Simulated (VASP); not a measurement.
Input of a VASP 6.6.1 run:

The input POSCAR:

```
BN
1.0
    2.5008381421      0.0000000000      0.0000000000
   -1.2504190710      2.1657893618      0.0000000000
    0.0000000000      0.0000000000      6.8931351828
B N
2 2
Direct
    0.3333333333      0.6666666667      0.2500000000
    0.6666666667      0.3333333333      0.7500000000
    0.6666666667      0.3333333333      0.2500000000
    0.3333333333      0.6666666667      0.7500000000
```

The input INCAR.step1:

```
PREC = Accurate ; ENCUT = 500
EDIFF = 1E-8 ; ISMEAR = 0
SIGMA = 0.01 ; LREAL = F
LASPH = T ; NELM = 100
ALGO = Normal ; LWAVE = T
LCHARG = F ; GGA = CA
```

The input INCAR.step2:

```
PREC = Accurate ; ENCUT = 500
EDIFF = 1E-8 ; ISMEAR = 0
SIGMA = 0.01 ; LREAL = F
LASPH = T ; NELM = 1
ALGO = Exact ; LWAVE = T
LCHARG = F ; GGA = CA
NBANDS = 105 ; LOPTICS = T
ISTART = 1
```

File INCAR.step3:

```
PREC = Accurate ; ENCUT = 500
EDIFF = 1E-8 ; ISMEAR = 0
SIGMA = 0.01 ; LREAL = F
LASPH = T ; ALGO = EVGW0
LWAVE = F ; LCHARG = F
GGA = CA ; NELMGW = 1
NBANDS = 105 ; ENCUTGW = 60.0
NOMEGA = 48 ; PRECFOCK = Fast
ISTART = 1 ; NBANDSGW = 16
```

KPOINTS

```
Automatic mesh
0
Gamma
  9 9 4
```

Potentials or basis: VASP PAW LDA potentials, release 64 (B_GW, N_GW).

The run is started by

```sh
$ cat potpaw_LDA.64/B_GW/POTCAR potpaw_LDA.64/N_GW/POTCAR > POTCAR
$ cp INCAR.step1 INCAR
$ mpirun -np 1 vasp_std > vasp.out
$ cp INCAR.step2 INCAR
$ mpirun -np 1 vasp_std > vasp.out
$ cp INCAR.step3 INCAR
$ mpirun -np 1 vasp_std > vasp.out
```

Problem. Predict the quasiparticle gap.

Solution. 5.72 eV.

Problem. Predict the least direct quasiparticle gap.

Solution. 6.23 eV.

Problem. Predict the band gap of the starting levels on the mesh.

Solution. 4.27 eV.

Caveat: bands, screening cutoff and mesh are small and nothing is extrapolated, so the quasiparticle values aren't converged.

Run time: the VASP run behind this (4 atoms in its input) took 45 min (wall time) on one MPI rank of Intel Xeon 8259CL. The host was shared, so the time is rough.
